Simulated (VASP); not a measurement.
# P (Cmce) in VASP: electric field gradients with PBE

Aim: the electric field gradients of P with PBE.

Program: VASP 6.6.1. These are calculated values, not measurements. Logs are shortened: lines on timing, memory, paths and dates and some standing lists are left out, and cuts for length are marked.

**1. The cell of the first run**

The structure is orthorhombic, space group Cmce (No. 64). Conventional cell: a = 3.310 Å, b = 10.500 Å, c = 4.380 Å, α = 90.00°, β = 90.00°, γ = 90.00°. Within 2.9 Å of P (site symmetry m) lie 3 P at 2.17 to 2.20 Å.

**2. Electric field gradients, PBE**

Contents of INCAR:

```
PREC = Accurate
ENCUT = 520
EDIFF = 1E-8
ISMEAR = -1
SIGMA = 0.05
LREAL = False
LASPH = True
NELM = 100
ALGO = Normal
ISIF = 2
LWAVE = False
LCHARG = False
GGA = PE
LEFG = True
NBANDS = 18
```

Contents of KPOINTS:

```
Automatic mesh
0
Gamma
  13 13 9
```

Contents of POSCAR:

```
P
1.0
    1.6550000000     -5.2500000000      0.0000000000
    1.6550000000      5.2500000000      0.0000000000
    0.0000000000      0.0000000000      4.3800000000
P
4
Direct
    0.0980000000      0.9020000000      0.9100000000
    0.5980000000      0.4020000000      0.5900000000
    0.9020000000      0.0980000000      0.0900000000
    0.4020000000      0.5980000000      0.4100000000
```

Potentials or basis: VASP PAW PBE potentials, release 64 (P).

On the command line:

```console
> cat potpaw_PBE.64/P/POTCAR > POTCAR
> mpirun -np 1 vasp_std > vasp.out
```

OUTCAR:

```text
PREC = Accurate
   ENCUT = 520
   EDIFF = 1E-8
   ISMEAR = -1
   LREAL = False
   LASPH = True
   NELM = 100
   ISIF = 2
   GGA = PE

 ion  position               nearest neighbor table
   1  0.098  0.902  0.910-   2 2.17   2 2.17   3 2.20
   2  0.598  0.402  0.590-   1 2.17   1 2.17   4 2.20
   3  0.902  0.098  0.090-   4 2.17   4 2.17   1 2.20
   4  0.402  0.598  0.410-   3 2.17   3 2.17   2 2.20

  LATTYP: Found a base centered orthorhombic cell.
 ALAT       =     3.3100000000
 B/A-ratio  =     3.1722054381
 C/A-ratio  =     1.3232628399

  Lattice vectors:

 A1 = (   1.6550000000,  -5.2500000000,   0.0000000000)
 A2 = (   1.6550000000,   5.2500000000,   0.0000000000)
 A3 = (   0.0000000000,   0.0000000000,   4.3800000000)

Analysis of symmetry for initial positions (statically):
=====================================================================
 Subroutine PRICEL returns:
 Original cell was already a primitive cell.

 Routine SETGRP: Setting up the symmetry group for a
 base centered orthorhombic supercell.

 Subroutine GETGRP returns: Found  8 space group operations
 (whereof  4 operations were pure point group operations)
 out of a pool of  8 trial point group operations.

The static configuration has the point symmetry C_2h.
 The point group associated with its full space group is D_2h.

Analysis of symmetry for dynamics (positions and initial velocities):
=====================================================================
 Subroutine PRICEL returns:
 Original cell was already a primitive cell.

 Routine SETGRP: Setting up the symmetry group for a
 base centered orthorhombic supercell.

 Subroutine GETGRP returns: Found  8 space group operations
 (whereof  4 operations were pure point group operations)
 out of a pool of  8 trial point group operations.

The dynamic configuration has the point symmetry C_2h.
 The point group associated with its full space group is D_2h.

 Subroutine INISYM returns: Found  8 space group operations
 (whereof  4 operations are pure point group operations),
 and found     1 'primitive' translations

----------------------------------------------------------------------------------------

                                     Primitive cell

  volume of cell :      76.1135

  direct lattice vectors                    reciprocal lattice vectors
     1.655000000 -5.250000000  0.000000000     0.302114804 -0.095238095  0.000000000
     1.655000000  5.250000000  0.000000000     0.302114804  0.095238095  0.000000000
     0.000000000  0.000000000  4.380000000     0.000000000  0.000000000  0.228310502

  length of vectors
     5.504682098  5.504682098  4.380000000     0.316770657  0.316770657  0.228310502

  position of ions in fractional coordinates (direct lattice)
     0.098000000  0.902000000  0.910000000
     0.598000000  0.402000000  0.590000000
     0.902000000  0.098000000  0.090000000
     0.402000000  0.598000000  0.410000000

  ion indices of the primitive-cell ions
   primitive index   ion index
                 1           1
                 2           2
                 3           3
                 4           4

----------------------------------------------------------------------------------------

 KPOINTS: Automatic mesh

Automatic generation of k-mesh.
 Grid dimensions read from file:
 generate k-points for:   13   13    9

 Generating k-lattice:

  Cartesian coordinates                     Fractional coordinates (reciprocal lattice)
     0.023239600 -0.007326007  0.000000000     0.076923077  0.000000000  0.000000000
     0.023239600  0.007326007  0.000000000     0.000000000  0.076923077  0.000000000
     0.000000000  0.000000000  0.025367834     0.000000000  0.000000000  0.111111111

  Length of vectors
     0.024366974  0.024366974  0.025367834

  Shift w.r.t. Gamma in fractional coordinates (k-lattice)
     0.000000000  0.000000000  0.000000000

 Subroutine IBZKPT returns following result:
 ===========================================

 Found    245 irreducible k-points:

 Following reciprocal coordinates:
            Coordinates               Weight
  0.000000  0.000000  0.000000      1.000000
  0.076923  0.000000  0.000000      4.000000
  0.153846 -0.000000  0.000000      4.000000
  0.230769 -0.000000  0.000000      4.000000
  0.307692 -0.000000  0.000000      4.000000
  0.384615  0.000000  0.000000      4.000000
[... 16 lines left out ...]
  0.384615  0.153846  0.000000      4.000000
  0.461538  0.153846  0.000000      4.000000
 [... further k-points ...]
   k-points           NKPTS =    245   k-points in BZ     NKDIM =    245   number of bands    NBANDS=     18
   number of dos      NEDOS =    301   number of ions     NIONS =      4
   total plane-waves  NPLWV =  63504
   dimension x,y,z NGX =    42 NGY =   42 NGZ =   36
   dimension x,y,z NGXF=    84 NGYF=   84 NGZF=   72
   ions per type =               4
   NGX,Y,Z   is equivalent  to a cutoff of  12.68, 12.68, 13.66 a.u.
   NGXF,Y,Z  is equivalent  to a cutoff of  25.37, 25.37, 27.33 a.u.
 SYSTEM =  unknown system
   PREC   = accura    normal or accurate (medium, high low for compatibility)
   ISTART =      0    job   : 0-new  1-cont  2-samecut
   ICHARG =      2    charge: 1-file 2-atom 10-const
   ISPIN  =      1    spin polarized calculation?
   LNONCOLLINEAR =      F non collinear calculations
   LSORBIT =      F    spin-orbit coupling
   LASPH  =      T    aspherical Exc in radial PAW
   ENCUT  =  520.0 eV  38.22 Ry    6.18 a.u.  10.24 10.24  8.14*2*pi/ulx,y,z
   NELM   =    100;   NELMIN=  2; NELMDL= -5     # of ELM steps
   EDIFF  = 0.1E-07   stopping-criterion for ELM
   LREAL  =      F    real-space projection
   EDIFFG = 0.1E-06   stopping-criterion for IOM
   NSW    =      0    number of steps for IOM
   IBRION =     -1    ionic relax: 0-MD 1-quasi-New 2-CG
   NFREE  =      0    steps in history (QN), initial steepest desc. (CG)
   ISIF   =      2    stress and relaxation
   ISYM   =      2    0-nonsym 1-usesym 2-fastsym
   POTIM  = 0.5000    time-step for ionic-motion
   TEBEG  =    0.0;   TEEND  =   0.0 temperature during run
   PSTRESS=    0.0 pullay stress
   NELECT =      20.0000    total number of electrons
   NUPDOWN=      -1.0000    fix difference up-down
   EMIN   =  10.00;   EMAX   =-10.00  energy-range for DOS
   EFERMI =   0.00;   METHOD = LEGACY
   ISMEAR =    -1;   SIGMA  =   0.05  broadening in eV -4-tet -1-fermi 0-gaus
   EFERMI_NEDOS =   21; number of points for ismear=-14 and -15
   IALGO  =     38    algorithm
   IMIX   =      4    mixing-type and parameters
     AMIX     =   0.40;   BMIX     =  1.00
     AMIX_MAG =   1.60;   BMIX_MAG =  1.00
  volume/ion in A,a.u.               =      19.03       128.41
  Fermi-wavevector in a.u.,A,eV,Ry     =   1.048571  1.981511 14.959611  1.099500
  Thomas-Fermi vector in A             =   2.183498
   LORBIT       =      0    0 simple, 1 ext, 2 COOP (PROOUT), +10 PAW based schemes
   GGA     = PE    functional components
   LHFCALC =     F    Hartree Fock is set to
   AEXX    =    0.0000 exact exchange contribution
   IVDW    =     0    specifies the selected vdW correction
   LEPSILON=     F    determine dielectric tensor
   LRPA    =     F    only Hartree local field effects (RPA)
 non-spin polarized calculation
  energy-cutoff  :      520.00
  volume of cell :       76.11
 maximum number of plane-waves:      2076
 NGX is ok and might be reduce to    42

 number of electron      20.0000000 magnetization

 Free energy of the ion-electron system (eV)
  ---------------------------------------------------
  ext. energy  EPLUGINS =         0.00000000
  ---------------------------------------------------
  free energy    TOTEN  =       -21.35899380 eV

  energy without entropy =      -21.35836976  energy(sigma->0) =      -21.35868178

 E-fermi :   6.8193     XC(G=0):  -9.7763

 val. band max:        6.7982427859   @ k =   0.4615   0.4615   0.0000
 cond. band min:       6.8981976423   @ k =  -0.4615   0.4615   0.0000
 fundamental gap:      0.0999548563
 Fermi energy:         6.8192610376

 k-point     1 :       0.0000    0.0000    0.0000
  band No.  band energies     occupation
      1      -9.6092      2.00000
      2      -6.5712      2.00000
      3      -3.1416      2.00000
      4      -0.4772      2.00000
      5       1.6501      2.00000
      6       2.0449      2.00000
[... 10 lines left out ...]
     17      13.7269      0.00000
     18      13.9654      0.00000

 k-point     2 :       0.0769    0.0000    0.0000
  band No.  band energies     occupation
      1      -9.5358      2.00000
      2      -6.5046      2.00000
      3      -3.1860      2.00000
      4      -0.4096      2.00000
      5       1.6596      2.00000
      6       1.7068      2.00000
[... 10 lines left out ...]
     17      13.0938      0.00000
     18      13.8590      0.00000

 k-point     3 :       0.1538   -0.0000    0.0000
  band No.  band energies     occupation
      1      -9.3165      2.00000
      2      -6.3049      2.00000
      3      -3.3664      2.00000
      4      -0.2110      2.00000
      5       0.9180      2.00000
      6       1.0949      2.00000
[... 10 lines left out ...]
     17      11.8753      0.00000
     18      13.8461      0.00000

 k-point     4 :       0.2308   -0.0000    0.0000
  band No.  band energies     occupation
      1      -8.9540      2.00000
      2      -5.9716      2.00000
      3      -3.7896      2.00000
      4      -0.0840      2.00000
      5       0.1034      2.00000
      6       0.4648      2.00000
[... 375 lines left out ...]
      4      -3.4635      2.00000
      5       0.8349      2.00000
      6       0.8988      2.00000
[... 10 lines left out ...]
     17      12.9633      0.00000
     18      13.8871      0.00000

 k-point    23 :       0.3846    0.1538    0.0000
  band No.  band energies     occupation
      1      -7.0040      2.00000
      2      -6.2950      2.00000
      3      -4.3543      2.00000
      4      -3.1290      2.00000
      5       0.7720      2.00000
      6       1.1102      2.00000
[... 10 lines left out ...]
     17      13.2810      0.00000
     18      13.2987      0.00000

 k-point    24 :       0.4615    0.1538    0.0000
  band No.  band energies     occupation
      1      -7.7441      2.00000
      2      -5.3992      2.00000
      3      -5.1035      2.00000
      4      -2.1444      2.00000
      5       0.5023      2.00000
      6       1.0966      2.00000
[... 10 lines left out ...]
     17      13.1445      0.00000
     18      13.3564      0.00000

 [... further k-points ...]
[... 5 lines left out ...]
  --------------------------------------------------------------------------------------
  -------------------------------------------------------------------------------------
  Total        2.0119743      2.8696459      3.5374895      0.0000000      0.0000000      0.0000000
  in kB       42.3517741     60.4056397     74.4636518      0.0000000      0.0000000      0.0000000
  external PRESSURE =      59.0736885 kB  Pullay stress =       0.0000000 kB

 VOLUME and BASIS-vectors are now :
 -----------------------------------------------------------------------------
  energy-cutoff  :      520.00
  volume of cell :       76.11
      direct lattice vectors                 reciprocal lattice vectors
     1.655000000 -5.250000000  0.000000000     0.302114804 -0.095238095  0.000000000
     1.655000000  5.250000000  0.000000000     0.302114804  0.095238095  0.000000000
     0.000000000  0.000000000  4.380000000     0.000000000  0.000000000  0.228310502

 POSITION                                       TOTAL-FORCE (eV/Angst)
 -----------------------------------------------------------------------------------
      1.65500      4.22100      3.98580         0.000000     -0.501498      0.820802
      1.65500     -1.02900      2.58420         0.000000     -0.501498     -0.820802
      1.65500     -4.22100      0.39420         0.000000      0.501498     -0.820802
      1.65500      1.02900      1.79580         0.000000      0.501498      0.820802
 -----------------------------------------------------------------------------------
    total drift:                               -0.000000     -0.000000     -0.000000

  FREE ENERGIE OF THE ION-ELECTRON SYSTEM (eV)
  ---------------------------------------------------
  free  energy   TOTEN  =       -21.3589937971 eV

  energy  without entropy=      -21.3583697575  energy(sigma->0) =      -21.35868178

 Electric field gradients (V/A^2)
---------------------------------------------------------------------
 ion       V_xx      V_yy      V_zz      V_xy      V_xz      V_yz
---------------------------------------------------------------------
   1      39.559   -34.420    -5.139    -0.000     0.000    60.615
   2      39.559   -34.420    -5.139     0.000    -0.000   -60.615
   3      39.559   -34.420    -5.139    -0.000    -0.000    60.615
   4      39.559   -34.420    -5.139     0.000    -0.000   -60.615
---------------------------------------------------------------------

 Electric field gradients after diagonalization (V/A^2)
 (convention: |V_zz| > |V_xx| > |V_yy|)
----------------------------------------------------------------------
 ion       V_xx      V_yy      V_zz     asymmetry (V_yy - V_xx)/ V_zz
----------------------------------------------------------------------
   1      42.578    39.559   -82.137       0.037
   2      42.578    39.559   -82.137       0.037
   3      42.578    39.559   -82.137       0.037
   4      42.578    39.559   -82.137       0.037
----------------------------------------------------------------------

           NMR quadrupolar parameters

 Cq : quadrupolar parameter    Cq=e*Q*V_zz/h
 eta: asymmetry parameters     (V_yy - V_xx)/ V_zz
 Q  : nuclear electric quadrupole moment in mb (millibarn)
----------------------------------------------------------------------
 ion       Cq(MHz)       eta       Q (mb)
----------------------------------------------------------------------
   1      -0.199       0.037       1.000
   2      -0.199       0.037       1.000
   3      -0.199       0.037       1.000
   4      -0.199       0.037       1.000
----------------------------------------------------------------------
```

Wall time 9.7 min (1 thread of Intel Xeon (Emerald Rapids), shared host); peak memory 0.39 GiB.

Results:

- Free energy: -21.3590 eV
- Pressure: 5.9 GPa
- Largest force: 0.962 eV/Å
- Band gap on the k mesh: 0.10 eV (least direct gap 0.11 eV)
- Largest electric field gradient by atom: P -82.1 V/Å²

Forces on the atoms (eV/Å):
```
P    0.000 -0.501  0.821
P    0.000 -0.501 -0.821
P    0.000  0.501 -0.821
P    0.000  0.501  0.821
```

Levels at points of the mesh, in eV from the valence-band top:
| k point | band 6 | band 7 | band 8 | band 9 | band 10 | band 11 | band 12 | band 13 | band 14 | band 15 |
| --- | --- | --- | --- | --- | --- | --- | --- | --- | --- | --- |
| (0.00, 0.00, 0.00) | -4.75 | -4.70 | -3.18 | -2.94 | -1.41 | 0.50 | 0.52 | 1.41 | 2.75 | 5.43 |

Electric field gradients, principal values (V/Å²):
```
atom   least  middle  greatest (by size)
 1 P  39.559  42.578             -82.137
 2 P  39.559  42.578             -82.137
 3 P  39.559  42.578             -82.137
 4 P  39.559  42.578             -82.137
```

Caveat: the cell stands under pressure; without QUAD_EFG the Cq values of the log hold for a quadrupole moment of 1 mb, not for the nuclei.
